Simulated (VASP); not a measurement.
# Ru (Fm-3m) in VASP: settings compared, part 2 of 2

VASP 6.6.1. The steps go on from the part before.

## Step 4: Electric field gradients, PBE, non-collinear spin, zero start, spin-orbit coupling

INCAR

```
PREC = Accurate
ENCUT = 520
EDIFF = 1E-8
ISMEAR = -1
SIGMA = 0.05
LREAL = False
LASPH = True
NELM = 150
ALGO = Normal
ISIF = 2
LWAVE = False
LCHARG = False
MAGMOM = 0 0 0
LORBIT = 11
LSORBIT = True
GGA_COMPAT = False
LORBMOM = True
LMAXMIX = 4
GGA = PE
LEFG = True
NBANDS = 25
```

KPOINTS

```
regular mesh
0
Gamma
  16 16 16
```

POSCAR

```
Ru
1.0
    0.0000000000      1.9054056433      1.9054056433
    1.9054056433      0.0000000000      1.9054056433
    1.9054056433      1.9054056433      0.0000000000
Ru
1
Direct
    0.0000000000      0.0000000000      0.0000000000
```

Potentials or basis: VASP PAW PBE potentials, release 64 (Ru_pv).

Launch:

```sh
cat potpaw_PBE.64/Ru_pv/POTCAR > POTCAR
mpirun -np 1 vasp_ncl > vasp.out
```

OUTCAR:

```text
PREC = Accurate
   ENCUT = 520
   EDIFF = 1E-8
   ISMEAR = -1
   LREAL = False
   LASPH = True
   NELM = 150
   ISIF = 2
   LORBIT = 11
   LSORBIT = True
   GGA = PE

 ion  position               nearest neighbor table
   1  0.000  0.000  0.000-

  LATTYP: Found a face centered cubic cell.
 ALAT       =     3.8108112866

  Lattice vectors:

 A1 = (   0.0000000000,   1.9054056433,   1.9054056433)
 A2 = (   1.9054056433,   0.0000000000,   1.9054056433)
 A3 = (   1.9054056433,   1.9054056433,   0.0000000000)

Analysis of symmetry for initial positions (statically):
=====================================================================
 Subroutine PRICEL returns:
 Original cell was already a primitive cell.

 Routine SETGRP: Setting up the symmetry group for a
 face centered cubic supercell.

 Subroutine GETGRP returns: Found 48 space group operations
 (whereof 48 operations were pure point group operations)
 out of a pool of 48 trial point group operations.

The static configuration has the point symmetry O_h .

Analysis of symmetry for dynamics (positions and initial velocities):
=====================================================================
 Subroutine PRICEL returns:
 Original cell was already a primitive cell.

 Routine SETGRP: Setting up the symmetry group for a
 face centered cubic supercell.

 Subroutine GETGRP returns: Found 48 space group operations
 (whereof 48 operations were pure point group operations)
[... 901 lines left out ...]

 orbital moment (x)

 # of ion     p       d       tot
 ----------------------------------------
  1        -0.000   0.000   0.000
 ----------------------------------------
           -0.000   0.000   0.000

 orbital moment (y)

 # of ion     p       d       tot
 ----------------------------------------
  1         0.000   0.000   0.000
 ----------------------------------------
            0.000   0.000   0.000

 orbital moment (z)

 # of ion     p       d       tot
 ----------------------------------------
  1         0.000   0.000   0.000
 ----------------------------------------
            0.000   0.000   0.000

 Spin-Orbit-Coupling matrix elements

 Ion:    1  E_soc:     -0.2669243
 l=   1
     0.0000000    -0.0363375    -0.0363375
    -0.0363375     0.0000000    -0.0363375
    -0.0363375    -0.0363375     0.0000000
 l=   2
     0.0000000    -0.0014744     0.0000000    -0.0014744    -0.0066755
    -0.0014744     0.0000000    -0.0050066    -0.0014744    -0.0016689
     0.0000000    -0.0050066     0.0000000    -0.0050066     0.0000000
    -0.0014744    -0.0014744    -0.0050066     0.0000000    -0.0016689
    -0.0066755    -0.0016689     0.0000000    -0.0016689     0.0000000
 l=   3
     0.0000000     0.0000000     0.0000000     0.0000000     0.0000000     0.0000000     0.0000000
     0.0000000     0.0000000     0.0000000     0.0000000     0.0000000     0.0000000     0.0000000
     0.0000000     0.0000000     0.0000000     0.0000000     0.0000000     0.0000000     0.0000000
     0.0000000     0.0000000     0.0000000     0.0000000     0.0000000     0.0000000     0.0000000
     0.0000000     0.0000000     0.0000000     0.0000000     0.0000000     0.0000000     0.0000000
     0.0000000     0.0000000     0.0000000     0.0000000     0.0000000     0.0000000     0.0000000
     0.0000000     0.0000000     0.0000000     0.0000000     0.0000000     0.0000000     0.0000000

 total charge

# of ion       s       p       d       tot
------------------------------------------
    1        0.401   6.299   5.935  12.634

 magnetization (x)

# of ion       s       p       d       tot
------------------------------------------
    1       -0.000  -0.000   0.000  -0.000

 magnetization (y)

# of ion       s       p       d       tot
------------------------------------------
    1       -0.000  -0.000   0.000   0.000

 magnetization (z)

# of ion       s       p       d       tot
------------------------------------------
    1       -0.000  -0.000  -0.000  -0.000
```

OSZICAR:

```text
N       E                     dE             d eps       ncg     rms          rms(c)
DAV:   1     0.145137054397E+03    0.14514E+03   -0.80849E+03  7250   0.122E+03
DAV:   2    -0.668477010236E+01   -0.15182E+03   -0.14592E+03  7644   0.390E+02
DAV:   3    -0.991446847652E+01   -0.32297E+01   -0.32028E+01  9065   0.631E+01
DAV:   4    -0.993172734038E+01   -0.17259E-01   -0.17228E-01  8088   0.470E+00
DAV:   5    -0.993186162586E+01   -0.13429E-03   -0.13416E-03  7854   0.385E-01    0.121E+01
DAV:   6    -0.930399262501E+01    0.62787E+00   -0.11009E+00  7719   0.138E+01    0.324E+00
DAV:   7    -0.926252365467E+01    0.41469E-01   -0.85168E-02  8247   0.348E+00    0.100E+00
DAV:   8    -0.925974029955E+01    0.27834E-02   -0.19177E-03  7630   0.565E-01    0.584E-01
DAV:   9    -0.925850952638E+01    0.12308E-02   -0.12072E-03  7738   0.480E-01    0.627E-02
DAV:  10    -0.925849145641E+01    0.18070E-04   -0.28418E-05  8443   0.766E-02    0.176E-02
DAV:  11    -0.925849239491E+01   -0.93850E-06   -0.18708E-06  7830   0.173E-02    0.195E-03
DAV:  12    -0.925849236418E+01    0.30730E-07   -0.15564E-08  8328   0.144E-03    0.764E-04
DAV:  13    -0.925849238104E+01   -0.16862E-07   -0.60692E-10  4210   0.263E-04    0.232E-04
DAV:  14    -0.925849237504E+01    0.60047E-08   -0.94788E-10  3846   0.423E-04
   1 F= -.92584924E+01 E0= -.92536924E+01  d E =-.960001E-02  mag=    -0.0000     0.0000     0.0000
```

stdout:

```text
POSCAR found type information on POSCAR Ru
 POSCAR found :  1 types and       1 ions
 scaLAPACK will be used
 LDA part: xc-table for (Slater+PW92), standard interpolation
 POSCAR, INCAR and KPOINTS ok, starting setup
 FFT: planning ... GRIDC
 FFT: planning ... GRID_SOFT
 FFT: planning ... GRID
 WAVECAR not read
 entering main loop
ion   1
```

Run time: 72 s. Hardware: 1 thread of Intel Xeon Platinum 8488C (Sapphire Rapids), shared host; peak memory 0.2 GiB.

Results:

| Property | Result |
| --- | --- |
| Free energy | -9.2585 eV |
| Pressure | 0.2 GPa |
| Net moment | 0.00 μB per cell |
| Largest electric field gradient by atom | zero within the noise of the run |
| Valence electrons inside the program's atomic spheres | Ru 12.63 |

Moments on the atoms (μB; x, y, z):
```
Ru  0.00 0.00 0.00
```

## Step 5: Summary

| level | spin | gap on the mesh (eV) | pressure (GPa) |
| --- | --- | --- | --- |
| PBEsol | off | none | -10.6 |
| PBE | off | none | -0.1 |
| PBE | non-collinear, zero start, SOC | - | 0.2 |

Alike in all rows: task electric field gradients; potentials or basis VASP PAW PBE potentials, release 64 (Ru_pv); cell as given; k mesh 16 × 16 × 16; cutoff (eV) 520; smearing fermi-dirac 0.05 eV.

The pressure there spans -10.6 GPa (PBEsol) to 0.2 GPa (PBE); a positive pressure means that this level wants a larger cell, a negative one a smaller.

Caveats: the cell stands under tension (at least some runs); the PAW data sets were made with another functional, which shifts forces and pressure a little (at least some runs).

Absolute energies hang on the potentials; compare differences alone.
